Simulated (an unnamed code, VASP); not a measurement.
One calculation of CoO, two programs

The input INCAR:

```
ALGO = Normal
EDIFF = 1E-6
ENCUT = 520
GGA = PE
ISIF = 2
ISMEAR = 0
ISPIN = 2
LASPH = T
LCHARG = F
LDAU = T
LDAUJ = 0 0
LDAUL = 2 -1
LDAUPRINT = 1
LDAUTYPE = 2
LDAUU = 3.32 0
LMAXMIX = 4
LORBIT = 11
LREAL = F
LWAVE = F
MAGMOM = 2.89 0.24
NBANDS = 18
NELM = 150
PREC = Accurate
SIGMA = 0.02
```

KPOINTS

```
k-points
0
Gamma
  12 12 12
```

Contents of POSCAR:

```
CoO
1.0
    1.5465681908      0.8929115613      2.4890363489
   -1.5465681908      0.8929115613      2.4890363489
    0.0000000000     -1.7858231225      2.4890363489
Co O
1 1
Direct
    0.0000000000      0.0000000000      0.0000000000
    0.5000000000      0.5000000000      0.5000000000
```

Input for the unnamed code:

```yaml
crystal:
  lattice:
    - [1.5465681908, 0.8929115613, 2.4890363489]
    - [-1.5465681908, 0.8929115613, 2.4890363489]
    - [0.0, -1.7858231225, 2.4890363489]
  atoms:
    - { symbol: Co, position: [0.0, 0.0, 0.0], spin: 2.89 }
    - { symbol: O, position: [0.5, 0.5, 0.5], spin: 0.24 }
basis:
  ecutwfc: 420
kpoints:
  mp_grid: { grid: [12, 12, 12] }
  band_path: { path: [VBM, CBM], npoints: 2 }
hamiltonian:
  xc: pbe
  hubbard: { sites: [{ species: Co, l: d, u_eff: 3.32 }] }
scf:
  occupations: { method: gaussian, width: 0.02 }
output:
  forces: true
  stress: true
  eigenvalues: true
  populations: true
magnetization:
  spin_polarized: true
checkpoint:
  read: start.run
  write: ck
  compress: false
  write_wavefunctions: false
  write_every: 100000
```

Alike in both runs: task single point; functional PBE; k mesh 12 × 12 × 12; occupations gaussian, width 0.02 eV; collinear spin; Hubbard terms Co d U = 3.32 eV.

|  | VASP | unnamed code |
| --- | --- | --- |
| version | VASP 6.6.1 | unnamed code |
| potentials or method | VASP PAW PBE potentials, release 64 (Co, O) | scalar-relativistic, plane waves, PAW |
| plane-wave cutoff (eV) | 520 | 420 |
| valence electrons in the cell | 15 | 23 |

The unnamed code gave:

```
pressure (GPa)                                                : -3.1
traceless stress, the component that is largest in VASP (GPa) : 0.00
net moment per atom (μB)                                      : 1.50
size of the moment on the site where the two differ most (μB) : 2.62
```

Task: Which values does VASP return?

Result: Pressure (GPa): -10.1; traceless stress, the component that is largest in VASP (GPa): -0.28; net moment per atom (μB): 1.50; size of the moment on the site where the two differ most (μB): 2.73.

Site moments also hang on the region over which each program counts them. The programs project onto different local orbitals, so the same U acts differently, and such runs can settle in different states. VASP's potentials hold 15 valence electrons a cell and the unnamed code's 23, so a difference there can come from the potentials and not from the codes. The unnamed code's warnings: look outside group, minimisation memory short, stability check not made.
